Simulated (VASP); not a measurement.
# Sn2C3 in VASP: single point with PBE

Aim: the single point of Sn2C3 with PBE.

All numbers are computed with VASP 6.6.1; they aren't measurements. Logs are shortened: lines on timing, memory, paths and dates and some standing lists are left out, and cuts for length are marked.

## Step 1: The cell of the first run

The typed cell holds 5 atoms: a = 3.408 Å, b = 3.408 Å, c = 6.820 Å, α = 90.00°, β = 90.00°, γ = 120.00°.

The cell was generated, and may not be a known phase.

## Step 2: Single point, PBE

Contents of INCAR:

```
SYSTEM = Sn2C3
PREC = Accurate
ENCUT = 600
EDIFF = 1E-6
ISMEAR = 0
SIGMA = 0.2
LREAL = .FALSE.
LASPH = .TRUE.
NELM = 120
ALGO = Normal
ISIF = 2
LWAVE = .FALSE.
LCHARG = .FALSE.
GGA = PE
NBANDS = 28
GGA_COMPAT = .FALSE.
```

Contents of KPOINTS:

```
Automatic mesh
0
G
  4 4 3
  0 0 0
```

Contents of POSCAR:

```
Sn2C3
1.0
    3.4078334007      0.0000000023      0.0000000000
   -1.7039167023      2.9512702958      0.0000000000
    0.0000000000      0.0000000000      6.8204201282
Sn C
2 3
Direct
    0.3333333333      0.6666666667      0.0615831730
    0.3333333333      0.6666666667      0.4883833916
    0.6666666667      0.3333333333      0.2749467906
    0.0000000000      0.0000000000      0.8731145140
    0.0000000000      0.0000000000      0.6768615809
```

Potentials or basis: VASP PAW PBE potentials, release 64 (Sn_d, C).

Launch:

```
cat potpaw_PBE.64/Sn_d/POTCAR potpaw_PBE.64/C/POTCAR > POTCAR
mpirun -np 1 vasp_std > vasp.out
```

OUTCAR:

```text
SYSTEM = Sn2C3
   PREC = Accurate
   ENCUT = 600
   EDIFF = 1E-6
   ISMEAR = 0
   LREAL = .FALSE.
   LASPH = .TRUE.
   NELM = 120
   ISIF = 2
   GGA = PE

 ion  position               nearest neighbor table
   1  0.333  0.667  0.062-   4 2.35   4 2.35   4 2.35   3 2.45   3 2.45   3 2.45   2 2.91
   2  0.333  0.667  0.488-   5 2.35   5 2.35   5 2.35   3 2.45   3 2.45   3 2.45   1 2.91
   3  0.667  0.333  0.275-   1 2.45   1 2.45   1 2.45   2 2.45   2 2.45   2 2.45
   4  0.000  0.000  0.873-   5 1.34   1 2.35   1 2.35   1 2.35
   5  0.000  0.000  0.677-   4 1.34   2 2.35   2 2.35   2 2.35

  LATTYP: Found a hexagonal cell.
 ALAT       =     3.4078334007
 C/A-ratio  =     2.0013948237

  Lattice vectors:

 A1 = (   3.4078334007,   0.0000000023,   0.0000000000)
 A2 = (  -1.7039167023,   2.9512702958,   0.0000000000)
 A3 = (   0.0000000000,   0.0000000000,   6.8204201282)

Analysis of symmetry for initial positions (statically):
=====================================================================
 Subroutine PRICEL returns:
 Original cell was already a primitive cell.

 Routine SETGRP: Setting up the symmetry group for a
 hexagonal supercell.

 Subroutine GETGRP returns: Found  6 space group operations
 (whereof  6 operations were pure point group operations)
 out of a pool of 24 trial point group operations.

The static configuration has the point symmetry C_3v.

Analysis of symmetry for dynamics (positions and initial velocities):
=====================================================================
 Subroutine PRICEL returns:
 Original cell was already a primitive cell.

 Routine SETGRP: Setting up the symmetry group for a
 hexagonal supercell.

 Subroutine GETGRP returns: Found  6 space group operations
 (whereof  6 operations were pure point group operations)
 out of a pool of 24 trial point group operations.

The dynamic configuration has the point symmetry C_3v.

 Subroutine INISYM returns: Found  6 space group operations
 (whereof  6 operations are pure point group operations),
 and found     1 'primitive' translations

----------------------------------------------------------------------------------------

                                     Primitive cell

  volume of cell :      68.5959

  direct lattice vectors                    reciprocal lattice vectors
     3.407833401  0.000000002  0.000000000     0.293441575  0.169418572  0.000000000
    -1.703916702  2.951270296  0.000000000    -0.000000000  0.338837144  0.000000000
     0.000000000  0.000000000  6.820420128     0.000000000  0.000000000  0.146618534

  length of vectors
     3.407833401  3.407833401  6.820420128     0.338837144  0.338837144  0.146618534

  position of ions in fractional coordinates (direct lattice)
     0.333333333  0.666666667  0.061583173
     0.333333333  0.666666667  0.488383392
     0.666666667  0.333333333  0.274946791
     0.000000000  0.000000000  0.873114514
     0.000000000  0.000000000  0.676861581

  ion indices of the primitive-cell ions
   primitive index   ion index
                 1           1
                 2           2
                 3           3
                 4           4
                 5           5

----------------------------------------------------------------------------------------

 KPOINTS: Automatic mesh

Automatic generation of k-mesh.
 Grid dimensions read from file:
 generate k-points for:    4    4    3

 Generating k-lattice:

  Cartesian coordinates                     Fractional coordinates (reciprocal lattice)
     0.073360394  0.042354643  0.000000000     0.250000000  0.000000000  0.000000000
    -0.000000000  0.084709286  0.000000000     0.000000000  0.250000000  0.000000000
     0.000000000  0.000000000  0.048872845     0.000000000  0.000000000  0.333333333

  Length of vectors
     0.084709286  0.084709286  0.048872845

  Shift w.r.t. Gamma in fractional coordinates (k-lattice)
     0.000000000  0.000000000  0.000000000

 Subroutine IBZKPT returns following result:
 ===========================================

 Found      9 irreducible k-points:

 Following reciprocal coordinates:
            Coordinates               Weight
  0.000000  0.000000  0.000000      1.000000
  0.250000  0.000000  0.000000      6.000000
  0.500000  0.000000  0.000000      3.000000
  0.250000  0.250000  0.000000      6.000000
  0.000000  0.000000  0.333333      2.000000
  0.250000  0.000000  0.333333      6.000000
  0.000000  0.250000  0.333333      6.000000
  0.500000  0.000000  0.333333      6.000000
  0.250000  0.250000  0.333333     12.000000
   k-points           NKPTS =      9   k-points in BZ     NKDIM =      9   number of bands    NBANDS=     28
   number of dos      NEDOS =    301   number of ions     NIONS =      5
   total plane-waves  NPLWV =  42336
   dimension x,y,z NGX =    28 NGY =   28 NGZ =   54
   dimension x,y,z NGXF=    56 NGYF=   56 NGZF=  108
   ions per type =               2   3
   NGX,Y,Z   is equivalent  to a cutoff of  13.66, 13.66, 13.16 a.u.
   NGXF,Y,Z  is equivalent  to a cutoff of  27.32, 27.32, 26.32 a.u.
 SYSTEM =  Sn2C3
   PREC   = accura    normal or accurate (medium, high low for compatibility)
   ISTART =      0    job   : 0-new  1-cont  2-samecut
   ICHARG =      2    charge: 1-file 2-atom 10-const
   ISPIN  =      1    spin polarized calculation?
   LNONCOLLINEAR =      F non collinear calculations
   LSORBIT =      F    spin-orbit coupling
   LASPH  =      T    aspherical Exc in radial PAW
   ENCUT  =  600.0 eV  44.10 Ry    6.64 a.u.   6.81  6.81 13.62*2*pi/ulx,y,z
   NELM   =    120;   NELMIN=  2; NELMDL= -5     # of ELM steps
   EDIFF  = 0.1E-05   stopping-criterion for ELM
   LREAL  =      F    real-space projection
[... 7 lines left out ...]
   TEBEG  =    0.0;   TEEND  =   0.0 temperature during run
   PSTRESS=    0.0 pullay stress
   NELECT =      40.0000    total number of electrons
   NUPDOWN=      -1.0000    fix difference up-down
   EMIN   =  10.00;   EMAX   =-10.00  energy-range for DOS
   EFERMI =   0.00;   METHOD = LEGACY
   ISMEAR =     0;   SIGMA  =   0.20  broadening in eV -4-tet -1-fermi 0-gaus
   EFERMI_NEDOS =   21; number of points for ismear=-14 and -15
   IALGO  =     38    algorithm
   IMIX   =      4    mixing-type and parameters
     AMIX     =   0.40;   BMIX     =  1.00
     AMIX_MAG =   1.60;   BMIX_MAG =  1.00
  volume/ion in A,a.u.               =      13.72        92.58
  Fermi-wavevector in a.u.,A,eV,Ry     =   1.367714  2.584605 25.451629  1.870642
  Thomas-Fermi vector in A             =   2.493742
   LORBIT       =      0    0 simple, 1 ext, 2 COOP (PROOUT), +10 PAW based schemes
   GGA     = PE    functional components
   LHFCALC =     F    Hartree Fock is set to
   AEXX    =    0.0000 exact exchange contribution
   IVDW    =     0    specifies the selected vdW correction
   LEPSILON=     F    determine dielectric tensor
   LRPA    =     F    only Hartree local field effects (RPA)
 non-spin polarized calculation
 Gauss-broadening in eV      SIGMA  =   0.20
  energy-cutoff  :      600.00
  volume of cell :       68.60
 maximum number of plane-waves:      2319
 NGX is ok and might be reduce to    28

 number of electron      40.0000003 magnetization

 Free energy of the ion-electron system (eV)
  ---------------------------------------------------
  ext. energy  EPLUGINS =         0.00000000
  ---------------------------------------------------
  free energy    TOTEN  =       -29.25174687 eV

  energy without entropy =      -29.20967278  energy(sigma->0) =      -29.23070983

 E-fermi :   8.5223     XC(G=0): -11.2808

 val. band max:        8.4918931847   @ k =   0.0000   0.0000   0.3333
 cond. band min:       8.5271694733   @ k =   0.0000   0.0000   0.0000
 fundamental gap:      0.0352762886
 Fermi energy:         8.5222731500

 k-point     1 :       0.0000    0.0000    0.0000
  band No.  band energies     occupation
      1     -13.1575      2.00000
      2     -13.0185      2.00000
      3     -13.0185      2.00000
      4     -12.9893      2.00000
      5     -12.9893      2.00000
      6     -12.9600      2.00000
[... 20 lines left out ...]
     27      15.5088      0.00000
     28      16.5018      0.00000

 k-point     2 :       0.2500    0.0000    0.0000
  band No.  band energies     occupation
      1     -13.1305      2.00000
      2     -13.0715      2.00000
      3     -13.0189      2.00000
      4     -12.9921      2.00000
      5     -12.9918      2.00000
      6     -12.9277      2.00000
[... 20 lines left out ...]
     27      16.2560      0.00000
     28      16.3916      0.00000

 k-point     3 :       0.5000    0.0000    0.0000
  band No.  band energies     occupation
      1     -13.1610      2.00000
      2     -13.0936      2.00000
      3     -13.0563      2.00000
      4     -13.0013      2.00000
      5     -12.9963      2.00000
      6     -12.9378      2.00000
[... 20 lines left out ...]
     27      16.7643      0.00000
     28      17.0867      0.00000

 k-point     4 :       0.2500    0.2500    0.0000
  band No.  band energies     occupation
      1     -13.1078      2.00000
      2     -13.0900      2.00000
      3     -13.0330      2.00000
      4     -13.0000      2.00000
      5     -12.9819      2.00000
      6     -12.9206      2.00000
[... 20 lines left out ...]
     27      16.5095      0.00000
     28      17.5367      0.00000

 k-point     5 :       0.0000    0.0000    0.3333
  band No.  band energies     occupation
      1     -13.1450      2.00000
      2     -13.0158      2.00000
      3     -13.0158      2.00000
      4     -12.9910      2.00000
      5     -12.9910      2.00000
      6     -12.9570      2.00000
[... 20 lines left out ...]
     27      15.1231      0.00000
     28      16.0343      0.00000

 k-point     6 :       0.2500    0.0000    0.3333
  band No.  band energies     occupation
      1     -13.1197      2.00000
      2     -13.0597      2.00000
      3     -13.0232      2.00000
      4     -12.9890      2.00000
      5     -12.9866      2.00000
      6     -12.9270      2.00000
[... 20 lines left out ...]
     27      15.5773      0.00000
     28      16.2709      0.00000

 k-point     7 :       0.0000    0.2500    0.3333
  band No.  band energies     occupation
      1     -13.1197      2.00000
      2     -13.0597      2.00000
      3     -13.0232      2.00000
      4     -12.9890      2.00000
      5     -12.9866      2.00000
      6     -12.9270      2.00000
[... 20 lines left out ...]
     27      15.5780      0.00000
     28      16.2707      0.00000

 k-point     8 :       0.5000    0.0000    0.3333
  band No.  band energies     occupation
      1     -13.1479      2.00000
      2     -13.0807      2.00000
      3     -13.0637      2.00000
      4     -12.9953      2.00000
      5     -12.9908      2.00000
      6     -12.9499      2.00000
[... 20 lines left out ...]
     27      15.1372      0.00000
     28      17.1164      0.00000

 k-point     9 :       0.2500    0.2500    0.3333
  band No.  band energies     occupation
      1     -13.0938      2.00000
      2     -13.0772      2.00000
      3     -13.0250      2.00000
      4     -13.0094      2.00000
      5     -12.9804      2.00000
      6     -12.9281      2.00000
[... 20 lines left out ...]
     27      15.9576      0.00000
     28      17.2236      0.00000

------------------------ aborting loop because EDIFF is reached ----------------------------------------

  FORCE on cell =-STRESS in cart. coord.  units (eV):
  Direction    XX          YY          ZZ          XY          YZ          ZX
  --------------------------------------------------------------------------------------
  -------------------------------------------------------------------------------------
  Total       -0.0017446     -0.0017446      0.1967720     -0.0000000      0.0000000     -0.0000000
  in kB       -0.0407488     -0.0407488      4.5959509     -0.0000000      0.0000000     -0.0000000
  external PRESSURE =       1.5048178 kB  Pullay stress =       0.0000000 kB

 VOLUME and BASIS-vectors are now :
 -----------------------------------------------------------------------------
  energy-cutoff  :      600.00
  volume of cell :       68.60
      direct lattice vectors                 reciprocal lattice vectors
     3.407833401  0.000000002  0.000000000     0.293441575  0.169418572  0.000000000
    -1.703916702  2.951270296  0.000000000    -0.000000000  0.338837144  0.000000000
     0.000000000  0.000000000  6.820420128     0.000000000  0.000000000  0.146618534

 POSITION                                       TOTAL-FORCE (eV/Angst)
 -----------------------------------------------------------------------------------
     -0.00000      1.96751      0.42002         0.000000     -0.000000      0.069629
     -0.00000      1.96751      3.33098         0.000000      0.000000     -0.069049
      1.70392      0.98376      1.87525        -0.000000     -0.000000      0.001121
      0.00000      0.00000      5.95501        -0.000000      0.000000      0.058378
      0.00000      0.00000      4.61648        -0.000000      0.000000     -0.060080
 -----------------------------------------------------------------------------------
    total drift:                                0.000001     -0.000001      0.000821

  FREE ENERGIE OF THE ION-ELECTRON SYSTEM (eV)
  ---------------------------------------------------
  free  energy   TOTEN  =       -29.2517468725 eV

  energy  without entropy=      -29.2096727822  energy(sigma->0) =      -29.23070983
```

Wall time 28 s (1 thread of Intel Xeon (Emerald Rapids), shared host); peak memory 0.2 GiB.

Results:

```
Free energy            : -29.2517 eV
Pressure               : 0.2 GPa
Largest force          : 0.070 eV/Å
Band gap on the k mesh : zero (bands 20 and 21 overlap by 1.88 eV)
```

Forces in eV/Å, atoms in the order of the input:
```
Sn   0.000  0.000  0.070
Sn   0.000  0.000 -0.069
C    0.000  0.000  0.001
C    0.000  0.000  0.058
C    0.000  0.000 -0.060
```

Stress tensor (GPa, compression positive):
```
0.00 0.00 0.00
0.00 0.00 0.00
0.00 0.00 0.46
```

Caveat: the k points lie up to 0.53 Å⁻¹ apart, too coarse for converged energies and pressures of a metal; spin-orbit coupling is left out, which moves the levels of the heavy elements.

The gap in the log of VASP goes by the Fermi energy; the results here count the filled bands.